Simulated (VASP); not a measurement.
Here is a VASP 6.6.1 calculation.

File INCAR:

```
PREC     = Accurate       # precision mode
ENCUT    = 520            # plane-wave cutoff, eV
EDIFF    = 1E-7           # SCF threshold, eV
ISMEAR   = 0              # smearing method
SIGMA    = 0.1            # smearing width, eV
LREAL    = False          # projectors in reciprocal space
LASPH    = True           # aspherical terms in the spheres
NELM     = 80             # most SCF steps
ALGO     = Normal         # electronic algorithm
ISIF     = 2              # what is computed and relaxed
LWAVE    = False          # write WAVECAR
LCHARG   = True           # write CHGCAR
GGA      = PE             # functional
IVDW     = 12             # dispersion correction
LELF     = True           # ELF
LVHAR    = True         
NBANDS   = 25             # bands
```

Contents of KPOINTS:

```
regular mesh
0
Gamma
  8 8 2
```

POSCAR

```
SiO2
1.0
    2.6860616713      0.0000000000      0.0000000000
   -1.3419637346      2.3268747300      0.0000000000
   -1.0353523507     -0.8560002562      9.2096407558
Si O
2 4
Direct
    0.8270720527      0.4363323548      0.2489900426
    0.1729279473      0.5636676452      0.7510099574
    0.4373210781      0.7332243817      0.1496019310
    0.2169817363      0.1392985454      0.3484420711
    0.5626789219      0.2667756183      0.8503980690
    0.7830182637      0.8607014546      0.6515579289
```

Potentials or basis: VASP PAW PBE potentials, release 64 (Si, O).

Run with:

```bash
$ cat potpaw_PBE.64/Si/POTCAR potpaw_PBE.64/O/POTCAR > POTCAR
$ mpirun -np 1 vasp_std > vasp.out
```

Problem. What does it give for the band gap on the k mesh?

Solution. 6.16 eV (least direct gap 6.40 eV).

Problem. Estimate the largest force.

Solution. 0.017 eV/Å.

Stress tensor (GPa, compression positive):
```
 0.91 -0.05 -0.10
-0.05  0.88  0.07
-0.10  0.07 -0.24
```

A k mesh can miss the band edges.

The PBE+D3(BJ) single point behind this (6 atoms in its input) took 54 s on one MPI rank of AMD EPYC 9R45 (Zen 5). The host was shared with other jobs, which can slow a run.
